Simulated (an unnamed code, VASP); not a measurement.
BaTiO3 in VASP and in the unnamed code

```
Ba Ti O
1.0
     3.99404    0.00000    0.00000
     0.00000    3.99404    0.00000
     0.00000    0.00000    3.99404
Ba Ti O
1 1 3
Direct
  0.50000 0.50000 0.50000
  0.00000 0.00000 0.00000
  0.50000 0.98230 0.98230
  0.00000 0.50000 0.00000
  0.00000 0.00000 0.50000
```

Alike in both runs: task single point; functional r2SCAN; k mesh 8 × 8 × 8; occupations gaussian, width 0.05 eV; no spin polarisation.

|  | VASP | unnamed code |
| --- | --- | --- |
| version | VASP 6.6.1 | unnamed code |
| potentials or method | VASP PAW PBE potentials, release 64 (Ba_sv, Ti_sv, O) | scalar-relativistic, plane waves, PAW |
| plane-wave cutoff (eV) | 520 | 500 |
| valence electrons in the cell | 40 | 40 |

The unnamed code gave:

* gap on the k mesh at the Fermi level (eV): 2.16
* least direct gap on the mesh (eV): 2.28
* pressure (GPa): 0.0
* traceless stress, the component that is largest in VASP (GPa): -0.11
* rms of the force components (eV/Å): 0.200

Problem. Estimate VASP's values.

Solution. gap on the k mesh at the Fermi level (eV): 2.14; least direct gap on the mesh (eV): 2.30; pressure (GPa): 2.0; traceless stress, the component that is largest in VASP (GPa): -0.12; rms of the force components (eV/Å): 0.207.

VASP's potentials were made for PBE, not for r2SCAN. Atom by atom the forces differ by 0.011 eV/Å (rms over components).

Neither program's run includes spin-orbit coupling.

Time and hardware:

|  | VASP | unnamed code |
| --- | --- | --- |
| wall time | not given | 39 s |
| run on | 1 core | 1 thread |
| processor | AMD EPYC 9R14 (Zen 4) | AMD EPYC (Zen 3) |
| launch command | `mpirun -np 1 vasp_std > vasp.out` | `dft run input.yaml --threads 1 --pin off --max-ram 2560MiB --backend cpu --events-out ev --progress --plain --runs-dir out` |

Each run was timed once on a shared host, so it is rough. A time includes anything else that the run computed. The unnamed code was a development build.
